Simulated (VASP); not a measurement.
A run of VASP 6.6.1:

File INCAR:

```
SYSTEM = NaCaMgC6N6
ALGO = Normal ; EDIFF = 1E-7
ENCUT = 520 ; GGA = PE
ISIF = 2 ; ISMEAR = 0
ISPIN = 2 ; LASPH = .TRUE.
LCHARG = .FALSE. ; LORBIT = 11
LREAL = Auto ; LWAVE = .FALSE.
MAGMOM = 0 0 0 1 1 1 1 1 1 1 1 1 1 1 1 ; NBANDS = 54
NELM = 150 ; PREC = Accurate
SIGMA = 0.1
```

KPOINTS

```
k-points
0
G
  4 4 4
  0 0 0
```

Contents of POSCAR:

```
NaCaMgC6N6
1.0
    0.0000000000      5.8403557460      5.8403557460
    5.8403557460      0.0000000000      5.8403557460
    5.8403557460      5.8403557460      0.0000000000
Na Ca Mg C N
1 1 1 6 6
Direct
    0.2500000000      0.2500000000      0.2500000000
    0.5000000000      0.5000000000      0.5000000000
    0.0000000000      0.0000000000      0.0000000000
    0.8069927558      0.1930072442      0.1930072442
    0.8069927558      0.1930072442      0.8069927558
    0.8069927558      0.8069927558      0.1930072442
    0.1930072442      0.8069927558      0.8069927558
    0.1930072442      0.8069927558      0.1930072442
    0.1930072442      0.1930072442      0.8069927558
    0.7069425202      0.2930574798      0.2930574798
    0.7069425202      0.2930574798      0.7069425202
    0.7069425202      0.7069425202      0.2930574798
    0.2930574798      0.7069425202      0.7069425202
    0.2930574798      0.7069425202      0.2930574798
    0.2930574798      0.2930574798      0.7069425202
```

Potentials or basis: VASP PAW PBE potentials, release 64 (Na_pv, Ca_sv, Mg, C, N).

The run is started by

```sh
$ cat potpaw_PBE.64/Na_pv/POTCAR potpaw_PBE.64/Ca_sv/POTCAR potpaw_PBE.64/Mg/POTCAR potpaw_PBE.64/C/POTCAR potpaw_PBE.64/N/POTCAR > POTCAR
$ mpirun -np 1 vasp_std > vasp.out
```

Hardware: 1 thread of Intel(R) Xeon(R) Platinum 8259CL CPU @ 2.50GHz (Skylake/Cascade Lake), with other jobs on the host.

How long does it take, and how much memory?

Wall time 17 min on 1 thread of Intel(R) Xeon(R) Platinum 8259CL CPU @ 2.50GHz (Skylake/Cascade Lake) (shared host), peak memory 0.9 GiB. Counts: scf iterations 22, k points 8.
